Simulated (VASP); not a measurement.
Input of a VASP 6.6.1 run:

Contents of INCAR:

```
  PREC = Accurate
  ENCUT = 600
  EDIFF = 1E-6
  ISMEAR = -1
  SIGMA = 0.5
  LREAL = F
  LASPH = T
  NELM = 120
  ALGO = Normal
  ISIF = 2
  LWAVE = F
  LCHARG = T
  GGA = PS
  LELF = T
  LVHAR = T
  NBANDS = 16
  GGA_COMPAT = F
```

File KPOINTS:

```
regular mesh
0
Gamma
  6 6 6
```

The input POSCAR:

```
Mg2SO
1.0
    1.6699627494      0.9641534429      5.4974881941
   -1.6699627494      0.9641534429      5.4974881941
    0.0000000000     -1.9283068857      5.4974881941
O S Mg
1 1 2
Direct
    1.0000000000      0.0000000000      0.0000000000
    0.5000000000      0.5000000000      0.5000000000
    0.2616612352      0.2616612352      0.2616612352
    0.7383387648      0.7383387648      0.7383387648
```

Potentials or basis: VASP PAW PBE potentials, release 64 (O, S, Mg).

Command:

```sh
$ cat potpaw_PBE.64/O/POTCAR potpaw_PBE.64/S/POTCAR potpaw_PBE.64/Mg/POTCAR > POTCAR
$ mpirun -np 1 vasp_std > vasp.out
```

Q: What does it give for the band gap on the k mesh?

A: 1.00 eV.

Q: Estimate the largest force.

A: 0.199 eV/Å.

Q: What does it give for the pressure?

A: -0.3 GPa.

Stress tensor (GPa, compression positive):
```
-0.72  0.00  0.00
 0.00 -0.72  0.00
 0.00  0.00  0.62
```

Caveat: the smearing spreads over this small gap; so wide a smearing shifts energies and pressures; the PAW data sets were made with another functional, which shifts forces and pressure a little.

Run time: the PBEsol single point behind this (4 atoms in its input) needed 2.6 min of wall time on one MPI rank of Intel Xeon 8481C. The host was shared with other jobs.
